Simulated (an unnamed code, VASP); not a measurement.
# Two plane-wave programs on ZnS

```xyz
2
Lattice="0.0000 2.6639 2.6941 2.6639 0.0000 2.6941 2.6639 2.6639 0.0000" Properties=species:S:1:pos:R:3 pbc="T T T"
Zn    1.3320    1.3320    1.3470
S     0.0000    0.0000    0.0000
```

Change from the starting cell: biaxial_xy strain -1.1%.

Alike in both runs: task single point; functional HSE06; k mesh 6 × 6 × 6; no spin polarisation.

```csv
,VASP,unnamed code
version,VASP 6.6.1,unnamed code
potentials or method,"VASP PAW PBE potentials, release 64 (Zn, S)","plane waves, PAW"
plane-wave cutoff (eV),520,420
occupations,"gaussian, width 0.01 eV",fixed
valence electrons in the cell,18,18
```

VASP gave:

* gap on the k mesh at the Fermi level (eV): 3.46
* pressure (GPa): 3.5
* traceless stress, the component that is largest in VASP (GPa): -0.31

Task: Which values does the unnamed code return?

Result: gap on the k mesh at the Fermi level (eV): 3.47; pressure (GPa): 3.6; traceless stress, the component that is largest in VASP (GPa): -0.31.

The unnamed code's warnings: stress exchange threshold loose, stress scf threshold loose.

Cost of the runs:

- unnamed code: 18 s of wall time on 4 threads of an Intel Xeon Platinum 8488C (Sapphire Rapids), started by `dft run input.yaml --threads 4 --pin off --max-ram 5529MiB --backend cpu --events-out ev --progress --plain --runs-dir out`.

Each run was timed once on a host shared with other jobs, which can slow it. A time includes anything else that the run computed. The unnamed code was a development build. These times show the scale of the cost.
